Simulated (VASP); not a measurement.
# TlGa2S4 (P1) in VASP: single point with PBE

Aim: the single point of TlGa2S4 with PBE.

Everything below comes from runs of VASP 6.6.1. Logs are shortened: lines on timing, memory, paths and dates and some standing lists are left out, and cuts for length are marked.

## (1) The cell of the first run

The typed cell holds 7 atoms: a = 5.510 Å, b = 5.510 Å, c = 6.455 Å, α = 64.74°, β = 64.74°, γ = 90.00°.

## (2) Single point, PBE

Input file INCAR:

```
SYSTEM = TlGa2S4
  ALGO = Normal
  EDIFF = 1E-6
  ENCUT = 400
  GGA = PE
  GGA_COMPAT = .FALSE.
  ISIF = 2
  ISMEAR = 1
  LASPH = .TRUE.
  LCHARG = .FALSE.
  LREAL = .FALSE.
  LWAVE = .FALSE.
  NBANDS = 40
  NELM = 120
  PREC = Accurate
  SIGMA = 0.15
```

Input file KPOINTS:

```
k-points
0
G
  3 3 3
  0 0 0
```

Input file POSCAR:

```
TlGa2S4
1.0
    0.0000000000      5.5095020000      0.0000000000
    5.5095020000      0.0000000000      0.0000000000
    2.7547510000      2.7547510000     -5.1468710000
S Ga Tl
4 2 1
Direct
    0.4152937821      0.3926340208      0.7522858063
    0.5534671818      0.1594921909      0.2984601712
    0.8522754865      0.8299389850      0.7471755169
    0.1762422997      0.5666049858      0.2928662871
    0.7870908780      0.2366258814      0.4667457179
    0.4925734536      0.5248591302     -0.0289849891
   -0.0096929123      0.0041337457      0.0069912380
```

Potentials or basis: VASP PAW PBE potentials, release 64 (S, Ga_d, Tl_d).

Run with:

```bash
> cat potpaw_PBE.64/S/POTCAR potpaw_PBE.64/Ga_d/POTCAR potpaw_PBE.64/Tl_d/POTCAR > POTCAR
> mpirun -np 1 vasp_std > vasp.out
```

OUTCAR:

```text
SYSTEM = TlGa2S4
   EDIFF = 1E-6
   ENCUT = 400
   GGA = PE
   ISIF = 2
   ISMEAR = 1
   LASPH = .TRUE.
   LREAL = .FALSE.
   NELM = 120
   PREC = Accurate

 ion  position               nearest neighbor table
   1  0.415  0.393  0.752-   6 2.02   5 2.54   7 2.55
   2  0.553  0.159  0.298-   5 2.15   6 2.37   7 2.75
   3  0.852  0.830  0.747-   6 2.08   5 2.35   7 2.60
   4  0.176  0.567  0.293-   6 2.17   5 2.32   7 2.84
   5  0.787  0.237  0.467-   2 2.15   4 2.32   3 2.35   1 2.54   7 3.48
   6  0.493  0.525  0.971-   1 2.02   3 2.08   4 2.17   2 2.37
   7  0.990  0.004  0.007-   1 2.55   3 2.60   2 2.75   4 2.84   5 3.48

  LATTYP: Found a body centered tetragonal cell.
 ALAT       =     5.5095020000
 C/A-ratio  =     1.8683616051

  Lattice vectors:

 A1 = (  -2.7547510000,   2.7547510000,   5.1468710000)
 A2 = (   2.7547510000,  -2.7547510000,   5.1468710000)
 A3 = (   2.7547510000,   2.7547510000,  -5.1468710000)

Analysis of symmetry for initial positions (statically):
=====================================================================
 Subroutine PRICEL returns:
 Original cell was already a primitive cell.

 Routine SETGRP: Setting up the symmetry group for a
 body centered tetragonal supercell.

 Subroutine GETGRP returns: Found  1 space group operations
 (whereof  1 operations were pure point group operations)
 out of a pool of 16 trial point group operations.

The static configuration has the point symmetry C_1 .

Analysis of symmetry for dynamics (positions and initial velocities):
=====================================================================
 Subroutine PRICEL returns:
 Original cell was already a primitive cell.

 Routine SETGRP: Setting up the symmetry group for a
 body centered tetragonal supercell.

 Subroutine GETGRP returns: Found  1 space group operations
 (whereof  1 operations were pure point group operations)
 out of a pool of 16 trial point group operations.

The dynamic configuration has the point symmetry C_1 .

 Subroutine INISYM returns: Found  1 space group operations
 (whereof  1 operations are pure point group operations),
 and found     1 'primitive' translations

----------------------------------------------------------------------------------------

                                     Primitive cell

  volume of cell :     156.2313

  direct lattice vectors                    reciprocal lattice vectors
     0.000000000  5.509502000  0.000000000     0.000000000  0.181504608  0.097146402
     5.509502000  0.000000000  0.000000000     0.181504608  0.000000000  0.097146402
     2.754751000  2.754751000 -5.146871000     0.000000000  0.000000000 -0.194292804

  length of vectors
     5.509502000  5.509502000  6.455043550     0.205867302  0.205867302  0.194292804

  position of ions in fractional coordinates (direct lattice)
     0.415293782  0.392634021  0.752285806
     0.553467182  0.159492191  0.298460171
     0.852275486  0.829938985  0.747175517
     0.176242300  0.566604986  0.292866287
     0.787090878  0.236625881  0.466745718
     0.492573454  0.524859130  0.971015011
     0.990307088  0.004133746  0.006991238

  ion indices of the primitive-cell ions
   primitive index   ion index
                 1           1
                 2           2
                 3           3
                 4           4
                 5           5
                 6           6
                 7           7

----------------------------------------------------------------------------------------

 KPOINTS: k-points

Automatic generation of k-mesh.
 Grid dimensions read from file:
 generate k-points for:    3    3    3

 Generating k-lattice:

  Cartesian coordinates                     Fractional coordinates (reciprocal lattice)
     0.000000000  0.060501536  0.032382134     0.333333333  0.000000000  0.000000000
     0.060501536  0.000000000  0.032382134     0.000000000  0.333333333  0.000000000
     0.000000000  0.000000000 -0.064764268     0.000000000  0.000000000  0.333333333

  Length of vectors
     0.068622434  0.068622434  0.064764268

  Shift w.r.t. Gamma in fractional coordinates (k-lattice)
     0.000000000  0.000000000  0.000000000

 Subroutine IBZKPT returns following result:
 ===========================================

 Found     14 irreducible k-points:

 Following reciprocal coordinates:
            Coordinates               Weight
  0.000000  0.000000  0.000000      1.000000
  0.333333  0.000000 -0.000000      2.000000
  0.000000 -0.333333 -0.333333      2.000000
 -0.333333  0.000000 -0.333333      2.000000
  0.000000  0.333333 -0.000000      2.000000
  0.333333  0.333333 -0.000000      2.000000
  0.333333 -0.333333 -0.333333      2.000000
 -0.333333 -0.333333  0.333333      2.000000
 -0.333333  0.333333 -0.333333      2.000000
 -0.333333  0.333333  0.000000      2.000000
  0.333333  0.333333  0.333333      2.000000
  0.000000  0.000000  0.333333      2.000000
 -0.333333  0.000000  0.333333      2.000000
  0.000000  0.333333 -0.333333      2.000000
   k-points           NKPTS =     14   k-points in BZ     NKDIM =     14   number of bands    NBANDS=     40
   number of dos      NEDOS =    301   number of ions     NIONS =      7
   total plane-waves  NPLWV =  54432
   dimension x,y,z NGX =    36 NGY =   36 NGZ =   42
   dimension x,y,z NGXF=    72 NGYF=   72 NGZF=   84
   ions per type =               4   2   1
   NGX,Y,Z   is equivalent  to a cutoff of  10.86, 10.86, 10.82 a.u.
   NGXF,Y,Z  is equivalent  to a cutoff of  21.73, 21.73, 21.63 a.u.
 SYSTEM =  TlGa2S4
   PREC   = accura    normal or accurate (medium, high low for compatibility)
   ISTART =      0    job   : 0-new  1-cont  2-samecut
   ICHARG =      2    charge: 1-file 2-atom 10-const
   ISPIN  =      1    spin polarized calculation?
   LNONCOLLINEAR =      F non collinear calculations
   LSORBIT =      F    spin-orbit coupling
   LASPH  =      T    aspherical Exc in radial PAW
   ENCUT  =  400.0 eV  29.40 Ry    5.42 a.u.   8.98  8.98 10.53*2*pi/ulx,y,z
   NELM   =    120;   NELMIN=  2; NELMDL= -5     # of ELM steps
   EDIFF  = 0.1E-05   stopping-criterion for ELM
   LREAL  =      F    real-space projection
   EDIFFG = 0.1E-04   stopping-criterion for IOM
   NSW    =      0    number of steps for IOM
   IBRION =     -1    ionic relax: 0-MD 1-quasi-New 2-CG
   NFREE  =      0    steps in history (QN), initial steepest desc. (CG)
   ISIF   =      2    stress and relaxation
   ISYM   =      2    0-nonsym 1-usesym 2-fastsym
   POTIM  = 0.5000    time-step for ionic-motion
   TEBEG  =    0.0;   TEEND  =   0.0 temperature during run
   PSTRESS=    0.0 pullay stress
   NELECT =      63.0000    total number of electrons
   NUPDOWN=      -1.0000    fix difference up-down
   EMIN   =  10.00;   EMAX   =-10.00  energy-range for DOS
   EFERMI =   0.00;   METHOD = LEGACY
   ISMEAR =     1;   SIGMA  =   0.15  broadening in eV -4-tet -1-fermi 0-gaus
   EFERMI_NEDOS =   21; number of points for ismear=-14 and -15
   IALGO  =     38    algorithm
   IMIX   =      4    mixing-type and parameters
     AMIX     =   0.40;   BMIX     =  1.00
     AMIX_MAG =   1.60;   BMIX_MAG =  1.00
  volume/ion in A,a.u.               =      22.32       150.61
  Fermi-wavevector in a.u.,A,eV,Ry     =   1.209481  2.285588 19.903202  1.462844
  Thomas-Fermi vector in A             =   2.345057
   LORBIT       =      0    0 simple, 1 ext, 2 COOP (PROOUT), +10 PAW based schemes
   GGA     = PE    functional components
   LHFCALC =     F    Hartree Fock is set to
   AEXX    =    0.0000 exact exchange contribution
   IVDW    =     0    specifies the selected vdW correction
   LEPSILON=     F    determine dielectric tensor
   LRPA    =     F    only Hartree local field effects (RPA)
 non-spin polarized calculation
 Methfessel and Paxton  Order N= 1 SIGMA  =   0.15
  energy-cutoff  :      400.00
  volume of cell :      156.23
 maximum number of plane-waves:      2853
   NGX = 17   NGY = 17   NGZ = 21

 number of electron      63.0000005 magnetization

 Free energy of the ion-electron system (eV)
  ---------------------------------------------------
  ext. energy  EPLUGINS =         0.00000000
  ---------------------------------------------------
  free energy    TOTEN  =       -26.44756318 eV

  energy without entropy =      -26.44937971  energy(sigma->0) =      -26.44816869

 E-fermi :   5.0894     XC(G=0):  -9.4714

 val. band max:        4.9735308473   @ k =   0.3333   0.3333   0.3333
 cond. band min:       5.1240038065   @ k =  -0.3333   0.3333   0.0000
 fundamental gap:      0.1504729592
 Fermi energy:         5.0894460016

 k-point     1 :       0.0000    0.0000    0.0000
  band No.  band energies     occupation
      1     -11.1356      2.00000
      2     -11.1084      2.00000
      3     -11.0074      2.00000
      4     -10.9703      2.00000
      5     -10.8197      2.00000
      6     -10.7867      2.00000
[... 32 lines left out ...]
     39       9.8535      0.00000
     40      10.0075      0.00000

 k-point     2 :       0.3333    0.0000   -0.0000
  band No.  band energies     occupation
      1     -11.1474      2.00000
      2     -11.1084      2.00000
      3     -10.9877      2.00000
      4     -10.9674      2.00000
      5     -10.8156      2.00000
      6     -10.7865      2.00000
[... 32 lines left out ...]
     39      10.0757      0.00000
     40      10.2244      0.00000

 k-point     3 :       0.0000   -0.3333   -0.3333
  band No.  band energies     occupation
      1     -11.1423      2.00000
      2     -11.0854      2.00000
      3     -11.0314      2.00000
      4     -10.9724      2.00000
      5     -10.8123      2.00000
      6     -10.7845      2.00000
[... 32 lines left out ...]
     39      10.0104      0.00000
     40      10.4240      0.00000

 k-point     4 :      -0.3333    0.0000   -0.3333
  band No.  band energies     occupation
      1     -11.1426      2.00000
      2     -11.0934      2.00000
      3     -11.0125      2.00000
      4     -10.9594      2.00000
      5     -10.8219      2.00000
      6     -10.7861      2.00000
[... 32 lines left out ...]
     39      10.0970      0.00000
     40      10.2630      0.00000
[... 342 lines left out ...]
     39      10.2275      0.00000
     40      10.7427      0.00000

 k-point    13 :      -0.3333    0.0000    0.3333
  band No.  band energies     occupation
      1     -11.1451      2.00000
      2     -11.0973      2.00000
      3     -11.0135      2.00000
      4     -10.9616      2.00000
      5     -10.8173      2.00000
      6     -10.7861      2.00000
[... 32 lines left out ...]
     39       9.7061      0.00000
     40      10.4583      0.00000

 k-point    14 :       0.0000    0.3333   -0.3333
  band No.  band energies     occupation
      1     -11.1391      2.00000
      2     -11.0730      2.00000
      3     -11.0586      2.00000
      4     -10.9727      2.00000
      5     -10.8111      2.00000
      6     -10.7854      2.00000
[... 32 lines left out ...]
     39       9.8406      0.00000
     40      10.7402      0.00000

------------------------ aborting loop because EDIFF is reached ----------------------------------------

  FORCE on cell =-STRESS in cart. coord.  units (eV):
  Direction    XX          YY          ZZ          XY          YZ          ZX
  --------------------------------------------------------------------------------------
  -------------------------------------------------------------------------------------
  Total       10.6913885     10.8700432      9.1539765      5.6221623      0.0039617     -2.5311994
  in kB      109.6419420    111.4740758     93.8755302     57.6561962      0.0406282    -25.9578651
  external PRESSURE =     104.9971827 kB  Pullay stress =       0.0000000 kB

 VOLUME and BASIS-vectors are now :
 -----------------------------------------------------------------------------
  energy-cutoff  :      400.00
  volume of cell :      156.23
      direct lattice vectors                 reciprocal lattice vectors
     0.000000000  5.509502000  0.000000000     0.000000000  0.181504608  0.097146402
     5.509502000  0.000000000  0.000000000     0.181504608  0.000000000  0.097146402
     2.754751000  2.754751000 -5.146871000     0.000000000  0.000000000 -0.194292804

 POSITION                                       TOTAL-FORCE (eV/Angst)
 -----------------------------------------------------------------------------------
      4.23558      4.36042     -3.87192        -1.920869     -0.883333      2.917469
      1.70091      3.87151     -1.53614        -1.007796     -0.410049      0.271363
      6.63083      6.75390     -3.84562         1.109188      1.233463      2.378325
      3.92848      1.77778     -1.50734         0.671850     -1.366149     -1.020637
      2.58946      5.62225     -2.40228         1.089955      0.858145     -1.012233
      5.56662      5.38874     -4.99769         0.328933      0.686628     -2.443523
      0.04203      5.47536     -0.03598        -0.271261     -0.118704     -1.090764
 -----------------------------------------------------------------------------------
    total drift:                                0.000819      0.000945      0.000171

  FREE ENERGIE OF THE ION-ELECTRON SYSTEM (eV)
  ---------------------------------------------------
  free  energy   TOTEN  =       -26.4475631829 eV

  energy  without entropy=      -26.4493797094  energy(sigma->0) =      -26.44816869
```

Run time: 79 s. Hardware: 1 thread of Intel Xeon (Emerald Rapids), shared host; peak memory 0.24 GiB.

What came out:

```
Free energy            : -26.4476 eV
Pressure               : 10.5 GPa
Largest force          : 3.603 eV/Å
Band gap on the k mesh : zero (an odd number of electrons rules out a gap without spin polarisation)
```

Forces in eV/Å, atoms in the order of the input:
```
S   -1.921 -0.883  2.917
S   -1.008 -0.410  0.271
S    1.109  1.233  2.378
S    0.672 -1.366 -1.021
Ga   1.090  0.858 -1.012
Ga   0.329  0.687 -2.444
Tl  -0.271 -0.119 -1.091
```

Stress tensor (GPa, compression positive):
```
10.96  5.77 -2.60
 5.77 11.15  0.00
-2.60  0.00  9.39
```

Caveat: the k points lie up to 0.43 Å⁻¹ apart, too coarse for converged energies and pressures of a metal; spin-orbit coupling is left out, which moves the levels of the heavy elements; an odd number of electrons without spin polarisation forces a metal; a magnetic or distorted state may lie lower.

The gap in the log of VASP goes by the Fermi energy; the results here count the filled bands.